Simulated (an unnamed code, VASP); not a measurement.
# Two plane-wave programs on Co

```
CELL_PARAMETERS angstrom
2.50710 0.00000 0.00000
-1.25355 2.17121 0.00000
0.00000 0.00000 4.06860
ATOMIC_POSITIONS crystal
Co 0.33333 0.66667 0.25000
Co 0.66667 0.33333 0.75000
```

Alike in both runs: task single point; functional r2SCAN; k mesh 13 × 13 × 7; occupations fermi-dirac, width 0.1 eV; collinear spin.

```csv
,VASP,unnamed code
version,VASP 6.6.1,unnamed code
potentials or method,"VASP PAW PBE potentials, release 64 (Co)","PAW, plane waves, scalar-relativistic"
plane-wave cutoff (eV),520,500
valence electrons in the cell,18,34
```

```csv
,VASP,unnamed code,unnamed code less VASP
pressure (GPa),-8.2,-8.1,+0.09
"traceless stress, the component that is largest in VASP (GPa)",0.44,0.44,+0.006
net moment per atom (μB),1.78,1.79,+0.012
size of the moment on the site where the two differ most (μB),1.85,1.93,+0.082
```

VASP's potentials were made for PBE, not for r2SCAN. Site moments also hang on the region over which each program counts them. VASP's potentials hold 18 valence electrons a cell and the unnamed code's 34, so a difference there can come from the potentials and not from the codes. The unnamed code's warnings: stability check not made.
